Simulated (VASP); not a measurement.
# K (Im-3m) in VASP: notebook

The runs below take K through relaxation of cell and atoms, single point, with PBE+D3(BJ).

Everything below comes from runs of VASP 6.6.1. Logs are shortened: lines on timing, memory, paths and dates and some standing lists are left out, and cuts for length are marked.

## 1. The cell of the first run

Symmetry: Im-3m, No. 229, cubic system. The conventional cell has a = 5.282 Å, b = 5.282 Å, c = 5.282 Å, α = 90.00°, β = 90.00°, γ = 90.00°.

## 2. Relaxation of cell and atoms, PBE+D3(BJ)

The input, INCAR:

```
SYSTEM = K
PREC     = Accurate       ! precision mode
ENCUT    = 500            ! plane-wave cutoff, eV
EDIFF    = 1E-7           ! SCF threshold, eV
ISMEAR   = 0              ! smearing method
SIGMA    = 0.1            ! smearing width, eV
LREAL    = .False.        ! projectors in reciprocal space
LASPH    = .True.         ! aspherical terms in the spheres
NELM     = 120            ! most SCF steps
ALGO     = Normal         ! electronic algorithm
ISIF     = 3              ! what is computed and relaxed
LWAVE    = .False.        ! write WAVECAR
LCHARG   = .False.        ! write CHGCAR
GGA      = PE             ! functional
IVDW     = 12             ! dispersion correction
IBRION   = 2              ! ionic algorithm
NSW      = 70             ! ionic steps
EDIFFG   = -0.005         ! ionic threshold
GGA_COMPAT= .False.      
NELMIN   = 4
```

The input, KPOINTS:

```
regular mesh
0
Gamma
  12 12 12
  0 0 0
```

The input, POSCAR:

```
K
1.0
   -2.6409252690      2.6409252690      2.6409252690
    2.6409252690     -2.6409252690      2.6409252690
    2.6409252690      2.6409252690     -2.6409252690
K
1
Direct
    0.0000000000      0.0000000000      0.0000000000
```

Potentials or basis: VASP PAW PBE potentials, release 64 (K_sv).

Run with:

```sh
$ cat potpaw_PBE.64/K_sv/POTCAR > POTCAR
$ mpirun -np 1 vasp_std > vasp.out
```

OUTCAR:

```text
SYSTEM = K
   PREC = Accurate
   ENCUT = 500
   EDIFF = 1E-7
   ISMEAR = 0
   LREAL = .False.
   LASPH = .True.
   NELM = 120
   ISIF = 3
   GGA = PE
   IVDW = 12
   IBRION = 2
   NSW = 70
   EDIFFG = -0.005
   NELMIN = 4
 IVDW          = 12

 ion  position               nearest neighbor table
   1  0.000  0.000  0.000-

  LATTYP: Found a body centered cubic cell.
 ALAT       =     5.2818505380

  Lattice vectors:

 A1 = (  -2.6409252690,   2.6409252690,   2.6409252690)
 A2 = (   2.6409252690,  -2.6409252690,   2.6409252690)
 A3 = (   2.6409252690,   2.6409252690,  -2.6409252690)

Analysis of symmetry for initial positions (statically):
=====================================================================
 Subroutine PRICEL returns:
 Original cell was already a primitive cell.

 Routine SETGRP: Setting up the symmetry group for a
 body centered cubic supercell.

 Subroutine GETGRP returns: Found 48 space group operations
 (whereof 48 operations were pure point group operations)
 out of a pool of 48 trial point group operations.

The static configuration has the point symmetry O_h .

Analysis of symmetry for dynamics (positions and initial velocities):
=====================================================================
 Subroutine PRICEL returns:
 Original cell was already a primitive cell.

 Routine SETGRP: Setting up the symmetry group for a
 body centered cubic supercell.

 Subroutine GETGRP returns: Found 48 space group operations
 (whereof 48 operations were pure point group operations)
 out of a pool of 48 trial point group operations.

The dynamic configuration has the point symmetry O_h .

 Subroutine INISYM returns: Found 48 space group operations
 (whereof 48 operations are pure point group operations),
 and found     1 'primitive' translations

----------------------------------------------------------------------------------------

                                     Primitive cell

  volume of cell :      73.6764

  direct lattice vectors                    reciprocal lattice vectors
    -2.640925269  2.640925269  2.640925269     0.000000000  0.189327584  0.189327584
     2.640925269 -2.640925269  2.640925269     0.189327584  0.000000000  0.189327584
     2.640925269  2.640925269 -2.640925269     0.189327584  0.189327584  0.000000000

  length of vectors
     4.574216745  4.574216745  4.574216745     0.267749637  0.267749637  0.267749637

  position of ions in fractional coordinates (direct lattice)
     0.000000000  0.000000000  0.000000000
[... 70 lines left out ...]
   ISPIN  =      1    spin polarized calculation?
   LNONCOLLINEAR =      F non collinear calculations
   LSORBIT =      F    spin-orbit coupling
   LASPH  =      T    aspherical Exc in radial PAW
   ENCUT  =  500.0 eV  36.75 Ry    6.06 a.u.   8.34  8.34  8.34*2*pi/ulx,y,z
   NELM   =    120;   NELMIN=  4; NELMDL= -5     # of ELM steps
   EDIFF  = 0.1E-06   stopping-criterion for ELM
   LREAL  =      F    real-space projection
   EDIFFG = -.5E-02   stopping-criterion for IOM
   NSW    =     70    number of steps for IOM
   IBRION =      2    ionic relax: 0-MD 1-quasi-New 2-CG
   NFREE  =      1    steps in history (QN), initial steepest desc. (CG)
   ISIF   =      3    stress and relaxation
   ISYM   =      2    0-nonsym 1-usesym 2-fastsym
   POTIM  = 0.5000    time-step for ionic-motion
   TEBEG  =    0.0;   TEEND  =   0.0 temperature during run
   PSTRESS=    0.0 pullay stress
   NELECT =       9.0000    total number of electrons
   NUPDOWN=      -1.0000    fix difference up-down
   EMIN   =  10.00;   EMAX   =-10.00  energy-range for DOS
   EFERMI =   0.00;   METHOD = LEGACY
   ISMEAR =     0;   SIGMA  =   0.10  broadening in eV -4-tet -1-fermi 0-gaus
   EFERMI_NEDOS =   21; number of points for ismear=-14 and -15
   IALGO  =     38    algorithm
   IMIX   =      4    mixing-type and parameters
     AMIX     =   0.40;   BMIX     =  1.00
     AMIX_MAG =   1.60;   BMIX_MAG =  1.00
  volume/ion in A,a.u.               =      73.68       497.19
  Fermi-wavevector in a.u.,A,eV,Ry     =   0.812293  1.535012  8.977402  0.659820
  Thomas-Fermi vector in A             =   1.921810
   LORBIT       =      0    0 simple, 1 ext, 2 COOP (PROOUT), +10 PAW based schemes
   GGA     = PE    functional components
   LHFCALC =     F    Hartree Fock is set to
   AEXX    =    0.0000 exact exchange contribution
   IVDW    =    12    specifies the selected vdW correction
   LEPSILON=     F    determine dielectric tensor
   LRPA    =     F    only Hartree local field effects (RPA)
 conjugate gradient relaxation of ions
 non-spin polarized calculation
 Gauss-broadening in eV      SIGMA  =   0.10
  energy-cutoff  :      500.00
  volume of cell :       73.68
 maximum number of plane-waves:      1898
 NGX is ok and might be reduce to    36

--------------------------------------- Ionic step        1  -------------------------------------------

 number of electron       9.0000001 magnetization

 Free energy of the ion-electron system (eV)
  ---------------------------------------------------
  ext. energy  EPLUGINS =         0.00000000
  ---------------------------------------------------
  free energy    TOTEN  =        -1.04830008 eV

  energy without entropy =       -1.04339166  energy(sigma->0) =       -1.04584587

------------------------ aborting loop because EDIFF is reached ----------------------------------------

 Edisp (eV)   -0.11329

 E8    (eV) :    -0.0611
[... 30 lines left out ...]
--------------------------------------- Ionic step        2  -------------------------------------------

 number of electron       9.0000001 magnetization

 E-fermi :  -0.0969     XC(G=0):  -5.6890

 val. band max:       -0.1179274268   @ k =   0.2500   0.2500   0.0000
 cond. band min:      -0.0517983629   @ k =   0.3333   0.1667  -0.0000
 fundamental gap:      0.0661290639
 Fermi energy:        -0.0968678708

 k-point     1 :       0.0000    0.0000    0.0000
  band No.  band energies     occupation
      1     -32.2079      2.00000
      2     -15.6563      2.00000
      3     -15.6563      2.00000
      4     -15.6563      2.00000
      5      -2.2638      2.00000
      6       4.2246      0.00000
      7       4.2246      0.00000
      8       4.2246      0.00000
[... 291 lines left out ...]
--------------------------------------- Ionic step        3  -------------------------------------------

 number of electron       8.9999998 magnetization

 Free energy of the ion-electron system (eV)
  ---------------------------------------------------
  ext. energy  EPLUGINS =         0.00000000
  ---------------------------------------------------
  free energy    TOTEN  =        -1.04424321 eV

  energy without entropy =       -1.03943524  energy(sigma->0) =       -1.04183923

 E-fermi :   0.0241     XC(G=0):  -5.8188

 val. band max:        0.0037741308   @ k =   0.2500   0.2500   0.0000
 cond. band min:       0.0706867502   @ k =   0.3333   0.1667  -0.0000
 fundamental gap:      0.0669126195
 Fermi energy:         0.0240505723

 k-point     1 :       0.0000    0.0000    0.0000
  band No.  band energies     occupation
      1     -32.0577      2.00000
      2     -15.5018      2.00000
      3     -15.5018      2.00000
      4     -15.5018      2.00000
      5      -2.2189      2.00000
      6       4.3964      0.00000
      7       4.3964      0.00000
      8       4.3964      0.00000
[... 285 lines left out ...]
  FREE ENERGIE OF THE ION-ELECTRON SYSTEM (eV)
  ---------------------------------------------------
  free  energy   TOTEN  =        -1.1658813631 eV

  energy  without entropy=       -1.1610733945  energy(sigma->0) =       -1.16347738

 reached required accuracy - stopping structural energy minimisation
```

CONTCAR:

```text
K
   1.00000000000000
    -2.5799198390505182    2.5799198390505182    2.5799198390505182
     2.5799198390505182   -2.5799198390505182    2.5799198390505182
     2.5799198390505182    2.5799198390505182   -2.5799198390505182
  K
     1
Direct
     0.0000000000000000    0.0000000000000000    0.0000000000000000

  0.00000000E+00  0.00000000E+00  0.00000000E+00
```

It took 1.8 min on 1 thread of Intel Xeon 8481C, shared host; peak memory 0.23 GiB.

Results:

```
Free energy                           : -1.1659 eV
Relaxed volume                        : 68.69 Å³/atom
Relaxed cell                          : a = 4.469 Å, b = 4.469 Å, c = 4.469 Å, α = 109.47°, β = 109.47°, γ = 109.47°
Space group after relaxing (to 0.1 Å) : Im-3m (No. 229)
Energy gained by relaxing             : 4.3 meV/atom
Ionic steps                           : 3
Pressure after relaxing               : 0.0 GPa
Band gap on the k mesh                : zero (an odd number of electrons rules out a gap without spin polarisation)
Dispersion energy per atom            : -0.122 eV
```

Step by step:
```csv
step,energy change (eV),largest force (eV/Å),pressure (GPa),volume (Å³)
1,0.0000,0.0000,-0.26,73.68
2,-0.0018,0.0000,-0.20,72.41
3,-0.0043,0.0000,0.00,68.69
```

Final structure:
```yaml
crystal:
  lattice:
    - [-2.57992, 2.57992, 2.57992]
    - [2.57992, -2.57992, 2.57992]
    - [2.57992, 2.57992, -2.57992]
  atoms:
    - { symbol: K, position: [0.00000, 0.00000, 0.00000] }
```

Levels at points of the mesh, in eV from the Fermi level:
| k point | band 1 | band 2 | band 3 | band 4 | band 5 | band 6 | band 7 | band 8 |
| --- | --- | --- | --- | --- | --- | --- | --- | --- |
| (0.00, 0.00, 0.00) | -32.08 | -15.53 | -15.53 | -15.53 | -2.24 | 4.37 | 4.37 | 4.37 |
| (0.50, 0.00, 0.00) | -32.08 | -15.61 | -15.55 | -15.53 | 0.45 | 0.74 | 3.20 | 5.02 |
| (0.50, 0.50, 0.50) | -32.07 | -15.59 | -15.59 | -15.59 | 1.65 | 1.65 | 3.68 | 3.68 |

## 3. Single point, PBE+D3(BJ)

This run uses another cell than the first one, of 68.41 Å³/atom.

The input, INCAR:

```
  ALGO = Normal
  EDIFF = 1E-6
  ENCUT = 500
  GGA = PE
  GGA_COMPAT = False
  ISIF = 2
  ISMEAR = 0
  IVDW = 12
  LASPH = True
  LCHARG = False
  LREAL = False
  LWAVE = False
  NBANDS = 10
  NELM = 120
  PREC = Accurate
  SIGMA = 0.1
```

The input, KPOINTS:

```
k-points
0
Gamma
  12 12 12
```

The input, POSCAR:

```
K
1.0
   -2.5764286331      2.5764286331      2.5764286331
    2.5764286331     -2.5764286331      2.5764286331
    2.5764286331      2.5764286331     -2.5764286331
K
1
Direct
    0.0000000000      0.0000000000      0.0000000000
```

Potentials or basis: VASP PAW PBE potentials, release 64 (K_sv).

Run with:

```sh
$ cat potpaw_PBE.64/K_sv/POTCAR > POTCAR
$ mpirun -np 1 vasp_std > vasp.out
```

Wall time 33 s (1 thread of Intel Xeon 8481C, shared host); peak memory 0.22 GiB.

It converged, with:

```yaml
Free_energy: -1.1654 eV
Pressure: 0.0 GPa
Band_gap_on_the_k_mesh: zero (an odd number of electrons rules out a gap without spin polarisation)
Dispersion_energy_per_atom: -0.122 eV
```

Levels at points of the mesh, in eV from the Fermi level:
```tsv
k point	band 2	band 3	band 4	band 5	band 6	band 7
(0.00, 0.00, 0.00)	-15.52	-15.52	-15.52	-2.25	4.38	4.38
(0.50, 0.00, 0.00)	-15.61	-15.55	-15.52	0.45	0.74	3.20
(0.50, 0.50, 0.50)	-15.59	-15.59	-15.59	1.64	1.64	3.69
```

The gap in the log of VASP goes by the Fermi energy; the results here count the filled bands.